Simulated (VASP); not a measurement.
# Ta (Im-3m) in VASP: single point with LDA

Aim: the single point of Ta with LDA.

Program: VASP 6.6.1. These are calculated values, not measurements. Logs are shortened: lines on timing, memory, paths and dates and some standing lists are left out, and cuts for length are marked.

## 1. The cell of the first run

The structure is cubic, space group Im-3m (No. 229). Conventional cell: a = 3.253 Å, b = 3.253 Å, c = 3.253 Å, α = 90.00°, β = 90.00°, γ = 90.00°. Within 3.7 Å of Ta (site symmetry m-3m) lie 14 Ta at 2.82 to 3.25 Å.

## 2. Single point, LDA

The input, INCAR:

```
PREC = Accurate
ENCUT = 500
EDIFF = 1E-6
ISMEAR = 0
SIGMA = 0.1
LREAL = False
LASPH = True
NELM = 120
ALGO = Normal
ISIF = 2
LWAVE = False
LCHARG = False
NBANDS = 12
GGA_COMPAT = False
```

The input, KPOINTS:

```
regular mesh
0
Gamma
  18 18 18
```

The input, POSCAR:

```
Ta
1.0
   -1.6263574658      1.6263574658      1.6263574658
    1.6263574658     -1.6263574658      1.6263574658
    1.6263574658      1.6263574658     -1.6263574658
Ta
1
Direct
    0.0000000000      0.0000000000      0.0000000000
```

Potentials or basis: VASP PAW LDA potentials, release 64 (Ta_pv).

Launch:

```bash
$ cat potpaw_LDA.64/Ta_pv/POTCAR > POTCAR
$ mpirun -np 1 vasp_std > vasp.out
```

OUTCAR:

```text
PREC = Accurate
   ENCUT = 500
   EDIFF = 1E-6
   ISMEAR = 0
   LREAL = False
   LASPH = True
   NELM = 120
   ISIF = 2

 ion  position               nearest neighbor table
   1  0.000  0.000  0.000-

  LATTYP: Found a body centered cubic cell.
 ALAT       =     3.2527149316

  Lattice vectors:

 A1 = (  -1.6263574658,   1.6263574658,   1.6263574658)
 A2 = (   1.6263574658,  -1.6263574658,   1.6263574658)
 A3 = (   1.6263574658,   1.6263574658,  -1.6263574658)

Analysis of symmetry for initial positions (statically):
=====================================================================
 Subroutine PRICEL returns:
 Original cell was already a primitive cell.

 Routine SETGRP: Setting up the symmetry group for a
 body centered cubic supercell.

 Subroutine GETGRP returns: Found 48 space group operations
 (whereof 48 operations were pure point group operations)
 out of a pool of 48 trial point group operations.

The static configuration has the point symmetry O_h .

Analysis of symmetry for dynamics (positions and initial velocities):
=====================================================================
 Subroutine PRICEL returns:
 Original cell was already a primitive cell.

 Routine SETGRP: Setting up the symmetry group for a
 body centered cubic supercell.

 Subroutine GETGRP returns: Found 48 space group operations
 (whereof 48 operations were pure point group operations)
 out of a pool of 48 trial point group operations.

The dynamic configuration has the point symmetry O_h .

 Subroutine INISYM returns: Found 48 space group operations
 (whereof 48 operations are pure point group operations),
 and found     1 'primitive' translations

----------------------------------------------------------------------------------------

                                     Primitive cell

  volume of cell :      17.2071

  direct lattice vectors                    reciprocal lattice vectors
    -1.626357466  1.626357466  1.626357466     0.000000000  0.307435487  0.307435487
     1.626357466 -1.626357466  1.626357466     0.307435487  0.000000000  0.307435487
     1.626357466  1.626357466 -1.626357466     0.307435487  0.307435487  0.000000000

  length of vectors
     2.816933762  2.816933762  2.816933762     0.434779436  0.434779436  0.434779436

  position of ions in fractional coordinates (direct lattice)
     0.000000000  0.000000000  0.000000000

  ion indices of the primitive-cell ions
   primitive index   ion index
                 1           1

----------------------------------------------------------------------------------------

 KPOINTS: regular mesh

Automatic generation of k-mesh.
 Grid dimensions read from file:
 generate k-points for:   18   18   18

 Generating k-lattice:

  Cartesian coordinates                     Fractional coordinates (reciprocal lattice)
     0.000000000  0.017079749  0.017079749     0.055555556  0.000000000  0.000000000
     0.017079749  0.000000000  0.017079749     0.000000000  0.055555556  0.000000000
     0.017079749  0.017079749  0.000000000     0.000000000  0.000000000  0.055555556

  Length of vectors
     0.024154413  0.024154413  0.024154413

  Shift w.r.t. Gamma in fractional coordinates (k-lattice)
     0.000000000  0.000000000  0.000000000

 Subroutine IBZKPT returns following result:
 ===========================================

 Found    195 irreducible k-points:

 Following reciprocal coordinates:
            Coordinates               Weight
  0.000000  0.000000  0.000000      1.000000
  0.055556  0.000000  0.000000     12.000000
  0.111111  0.000000  0.000000     12.000000
  0.166667  0.000000  0.000000     12.000000
  0.222222  0.000000  0.000000     12.000000
  0.277778  0.000000  0.000000     12.000000
[... 16 lines left out ...]
  0.333333  0.111111  0.000000     48.000000
  0.388889  0.111111  0.000000     48.000000
 [... further k-points ...]
   k-points           NKPTS =    195   k-points in BZ     NKDIM =    195   number of bands    NBANDS=     12
   number of dos      NEDOS =    301   number of ions     NIONS =      1
   total plane-waves  NPLWV =  13824
   dimension x,y,z NGX =    24 NGY =   24 NGZ =   24
   dimension x,y,z NGXF=    48 NGYF=   48 NGZF=   48
   ions per type =               1
   NGX,Y,Z   is equivalent  to a cutoff of  14.16, 14.16, 14.16 a.u.
   NGXF,Y,Z  is equivalent  to a cutoff of  28.33, 28.33, 28.33 a.u.
 SYSTEM =  unknown system
   PREC   = accura    normal or accurate (medium, high low for compatibility)
   ISTART =      0    job   : 0-new  1-cont  2-samecut
   ICHARG =      2    charge: 1-file 2-atom 10-const
   ISPIN  =      1    spin polarized calculation?
   LNONCOLLINEAR =      F non collinear calculations
   LSORBIT =      F    spin-orbit coupling
   LASPH  =      T    aspherical Exc in radial PAW
   ENCUT  =  500.0 eV  36.75 Ry    6.06 a.u.   5.14  5.14  5.14*2*pi/ulx,y,z
   NELM   =    120;   NELMIN=  2; NELMDL= -5     # of ELM steps
   EDIFF  = 0.1E-05   stopping-criterion for ELM
   LREAL  =      F    real-space projection
   EDIFFG = 0.1E-04   stopping-criterion for IOM
   NSW    =      0    number of steps for IOM
   IBRION =     -1    ionic relax: 0-MD 1-quasi-New 2-CG
   NFREE  =      0    steps in history (QN), initial steepest desc. (CG)
   ISIF   =      2    stress and relaxation
   ISYM   =      2    0-nonsym 1-usesym 2-fastsym
   POTIM  = 0.5000    time-step for ionic-motion
   TEBEG  =    0.0;   TEEND  =   0.0 temperature during run
   PSTRESS=    0.0 pullay stress
   NELECT =      11.0000    total number of electrons
   NUPDOWN=      -1.0000    fix difference up-down
   EMIN   =  10.00;   EMAX   =-10.00  energy-range for DOS
   EFERMI =   0.00;   METHOD = LEGACY
   ISMEAR =     0;   SIGMA  =   0.10  broadening in eV -4-tet -1-fermi 0-gaus
   EFERMI_NEDOS =   21; number of points for ismear=-14 and -15
   IALGO  =     38    algorithm
   IMIX   =      4    mixing-type and parameters
     AMIX     =   0.40;   BMIX     =  1.00
     AMIX_MAG =   1.60;   BMIX_MAG =  1.00
  volume/ion in A,a.u.               =      17.21       116.12
  Fermi-wavevector in a.u.,A,eV,Ry     =   1.410273  2.665029 27.060201  1.988869
  Thomas-Fermi vector in A             =   2.532243
   LORBIT       =      0    0 simple, 1 ext, 2 COOP (PROOUT), +10 PAW based schemes
   GGA     = CA    functional components
   LHFCALC =     F    Hartree Fock is set to
   AEXX    =    0.0000 exact exchange contribution
   IVDW    =     0    specifies the selected vdW correction
   LEPSILON=     F    determine dielectric tensor
   LRPA    =     F    only Hartree local field effects (RPA)
 non-spin polarized calculation
 Gauss-broadening in eV      SIGMA  =   0.10
  energy-cutoff  :      500.00
  volume of cell :       17.21
 maximum number of plane-waves:       466
 NGX is ok and might be reduce to    24

 number of electron      10.9999999 magnetization

 Free energy of the ion-electron system (eV)
  ---------------------------------------------------
  ext. energy  EPLUGINS =         0.00000000
  ---------------------------------------------------
  free energy    TOTEN  =       -12.83268601 eV

  energy without entropy =      -12.82689563  energy(sigma->0) =      -12.82979082

 E-fermi :   5.7809     XC(G=0): -13.0296

 val. band max:        5.7785655878   @ k =  -0.3333   0.3333   0.1667
 cond. band min:       5.7865380313   @ k =  -0.2222   0.2222   0.1667
 fundamental gap:      0.0079724435
 Fermi energy:         5.7808535142

 k-point     1 :       0.0000    0.0000    0.0000
  band No.  band energies     occupation
      1     -26.9349      2.00000
      2     -26.9349      2.00000
      3     -26.9349      2.00000
      4      -2.2275      2.00000
      5       6.4516      0.00000
      6       6.4516      0.00000
      7       6.4516      0.00000
      8       9.8759      0.00000
      9       9.8759      0.00000
     10      19.6275      0.00000
     11      21.0729      0.00000
     12      21.0729      0.00000

 k-point     2 :       0.0556    0.0000    0.0000
  band No.  band energies     occupation
      1     -26.9811      2.00000
      2     -26.9489      2.00000
      3     -26.9352      2.00000
      4      -2.0799      2.00000
      5       6.3558      0.00000
      6       6.4262      0.00000
      7       6.5958      0.00000
      8       9.7159      0.00000
      9       9.8757      0.00000
     10      19.6275      0.00000
     11      21.2082      0.00000
     12      21.3280      0.00000

 k-point     3 :       0.1111    0.0000    0.0000
  band No.  band energies     occupation
      1     -27.1123      2.00000
      2     -26.9889      2.00000
      3     -26.9361      2.00000
      4      -1.6540      2.00000
      5       6.0923      0.00001
      6       6.3179      0.00000
      7       7.0240      0.00000
      8       9.3836      0.00000
      9       9.8835      0.00000
     10      19.6273      0.00000
     11      21.5529      0.00000
     12      22.0673      0.00000
[... 286 lines left out ...]
 k-point    23 :       0.3333    0.1111    0.0000
  band No.  band energies     occupation
      1     -28.1433      2.00000
      2     -27.3726      2.00000
      3     -27.0047      2.00000
      4       1.6149      2.00000
      5       4.3411      2.00000
      6       6.0088      0.00127
      7       9.5762      0.00000
      8      10.8121      0.00000
      9      13.0348      0.00000
     10      18.8320      0.00000
     11      19.6330      0.00000
     12      20.0700      0.00000

 k-point    24 :       0.3889    0.1111    0.0000
  band No.  band energies     occupation
      1     -28.2369      2.00000
      2     -27.4189      2.00000
      3     -27.0066      2.00000
      4       1.6364      2.00000
      5       4.2007      2.00000
      6       6.6755      0.00000
      7       9.6494      0.00000
      8      11.0262      0.00000
      9      14.1056      0.00000
     10      17.9322      0.00000
     11      19.1809      0.00000
     12      19.6457      0.00000

 [... further k-points ...]

------------------------ aborting loop because EDIFF is reached ----------------------------------------

  FORCE on cell =-STRESS in cart. coord.  units (eV):
  Direction    XX          YY          ZZ          XY          YZ          ZX
  --------------------------------------------------------------------------------------
  -------------------------------------------------------------------------------------
  Total        0.0977218      0.0977218      0.0977218      0.0000000      0.0000000     -0.0000000
  in kB        9.0990094      9.0990094      9.0990094      0.0000000      0.0000000     -0.0000000
  external PRESSURE =       9.0990094 kB  Pullay stress =       0.0000000 kB

 VOLUME and BASIS-vectors are now :
 -----------------------------------------------------------------------------
  energy-cutoff  :      500.00
  volume of cell :       17.21
      direct lattice vectors                 reciprocal lattice vectors
    -1.626357466  1.626357466  1.626357466     0.000000000  0.307435487  0.307435487
     1.626357466 -1.626357466  1.626357466     0.307435487  0.000000000  0.307435487
     1.626357466  1.626357466 -1.626357466     0.307435487  0.307435487  0.000000000

 POSITION                                       TOTAL-FORCE (eV/Angst)
 -----------------------------------------------------------------------------------
      0.00000      0.00000      0.00000         0.000000      0.000000      0.000000
 -----------------------------------------------------------------------------------
    total drift:                               -0.000000      0.000000     -0.000000

  FREE ENERGIE OF THE ION-ELECTRON SYSTEM (eV)
  ---------------------------------------------------
  free  energy   TOTEN  =       -12.8326860054 eV

  energy  without entropy=      -12.8268956256  energy(sigma->0) =      -12.82979082
```

Wall time 31 s (1 thread of Intel Xeon 8481C, shared host); peak memory 0.15 GiB.

Results:

```yaml
Free_energy: -12.8327 eV
Pressure: 0.9 GPa
Band_gap_on_the_k_mesh: zero (an odd number of electrons rules out a gap without spin polarisation)
```

Caveat: spin-orbit coupling is left out, which moves the levels of the heavy elements.
